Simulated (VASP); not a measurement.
Set up this calculation in VASP 6.6.1, as the native input.

- Task: single point
- Functional: PBE-based screened hybrid with 25 % exact exchange
- Potentials or basis: VASP PAW PBE potentials, release 64 (Sb, Ga_d)
- Cutoff: 520 eV
- k mesh: 5 × 5 × 5
- Occupations: fermi-dirac, width 0.05 eV
- Spin: no spin polarisation
- Dipole correction: no
- Grid for exact exchange (PRECFOCK): Normal
- Share of exact exchange: 0.25
- Further INCAR settings: ALGO = Normal; EDIFF = 1e-06; NBANDS = 16
- Screening parameter: 0.4 1/Å

The system is GaSb.

```
Sb Ga
1.0
    -1.55590    2.67500    2.89331
     1.55590   -2.67500    2.89331
     1.55590    2.67500   -2.89331
Sb Ga
1 1
Direct
  0.50000 0.50000 0.00000
  0.00000 0.00000 0.00000
```

These files were run (other wordings do the same):

POSCAR

```
GaSb
1.0
   -1.5559010000      2.6750030000      2.8933130000
    1.5559010000     -2.6750030000      2.8933130000
    1.5559010000      2.6750030000     -2.8933130000
Sb Ga
1 1
Direct
    0.5000000000      0.5000000000      0.0000000000
    0.0000000000      0.0000000000      0.0000000000
```

INCAR.step1

```
SYSTEM = GaSb
ALGO     = Normal         ! electronic algorithm
EDIFF    = 1E-5           ! SCF threshold, eV
ENCUT    = 520            ! plane-wave cutoff, eV
GGA      = PE             ! functional
ISIF     = 2              ! what is computed and relaxed
ISMEAR   = -1             ! smearing method
LASPH    = .True.         ! aspherical terms in the spheres
LREAL    = .False.        ! projectors in reciprocal space
LWAVE    = .True.         ! write WAVECAR
NBANDS   = 16             ! bands
NELM     = 60             ! most SCF steps
PREC     = Accurate       ! precision mode
SIGMA    = 0.05           ! smearing width, eV
```

INCAR.step2

```
SYSTEM = GaSb
AEXX     = 0.25           ! exact-exchange fraction
ALGO     = Normal         ! electronic algorithm
EDIFF    = 1E-6           ! SCF threshold, eV
ENCUT    = 520            ! plane-wave cutoff, eV
GGA      = PE             ! functional
HFSCREEN = 0.4            ! screening, 1/A
ISIF     = 2              ! what is computed and relaxed
ISMEAR   = -1             ! smearing method
ISTART   = 1            
LASPH    = .True.         ! aspherical terms in the spheres
LCHARG   = .True.         ! write CHGCAR
LELF     = .True.         ! ELF
LHFCALC  = .True.         ! exact exchange
LREAL    = .False.        ! projectors in reciprocal space
LVHAR    = .True.       
LWAVE    = .False.        ! write WAVECAR
NBANDS   = 16             ! bands
NELM     = 60             ! most SCF steps
PREC     = Accurate       ! precision mode
PRECFOCK = Normal       
SIGMA    = 0.05           ! smearing width, eV
```

KPOINTS

```
k-points
0
Gamma
  5 5 5
  0 0 0
```

Potentials or basis: VASP PAW PBE potentials, release 64 (Sb, Ga_d).

The run is started by

```bash
$ cat potpaw_PBE.64/Sb/POTCAR potpaw_PBE.64/Ga_d/POTCAR > POTCAR
$ cp INCAR.step1 INCAR
$ mpirun -np 1 vasp_std > vasp.out
$ cp INCAR.step2 INCAR
$ mpirun -np 1 vasp_std > vasp.out
```

Results of the run:

```
Pressure               : -1.6 GPa
Band gap on the k mesh : zero (bands 9 and 10 overlap by 3.72 eV)
```

Caveat: the k points lie up to 0.46 Å⁻¹ apart, too coarse for converged energies and pressures of a metal; the PAW data sets were made with another functional, which shifts forces and pressure a little; spin-orbit coupling is left out, which moves the levels of the heavy elements.

Wall time 100 min on 1 thread of Intel Xeon 8259CL, with other jobs on the host, peak memory 0.32 GiB.
